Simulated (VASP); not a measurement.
Here is a VASP 6.6.1 calculation.

File INCAR:

```
SYSTEM = SrCo3
ALGO = Normal
EDIFF = 1E-7
ENCUT = 520
GGA = PS
ISIF = 2
ISMEAR = 0
ISPIN = 2
LASPH = .True.
LCHARG = .False.
LMAXMIX = 4
LORBIT = 11
LREAL = .False.
LWAVE = .False.
MAGMOM = 0 1.69 1.69 1.69
NBANDS = 30
NELM = 150
PREC = Accurate
SIGMA = 0.05
```

File KPOINTS:

```
k-points
0
Gamma
  8 8 8
  0 0 0
```

File POSCAR:

```
SrCo3
1.0
    3.9471045568      0.0000000000      0.0000000000
    0.0000000000      3.9471045568      0.0000000000
    0.0000000000      0.0000000000      3.9471045568
Sr Co
1 3
Direct
    0.0000000000      0.0000000000      0.0000000000
    0.0000000000      0.5000000000      0.5000000000
    0.5000000000      0.5000000000      0.0000000000
    0.5000000000      0.0000000000      0.5000000000
```

Potentials or basis: VASP PAW PBE potentials, release 64 (Sr_sv, Co).

Command:

```sh
$ cat potpaw_PBE.64/Sr_sv/POTCAR potpaw_PBE.64/Co/POTCAR > POTCAR
$ mpirun -np 1 vasp_std > vasp.out
```

**Question.** Estimate the site moments.

**Answer.** Sr -0.11; Co +1.47 μB.

**Question.** Estimate the net moment.

**Answer.** 4.12 μB per cell.

**Question.** Estimate the pressure.

**Answer.** -2.0 GPa.

Caveat: the PAW data sets were made with another functional, which shifts forces and pressure a little.

Time and hardware: the PBEsol single point behind this (4 atoms in its input) needed 91 s (wall time) on one MPI rank of AMD EPYC 9R45 (Zen 5). The host was shared with other jobs, which can slow a run.
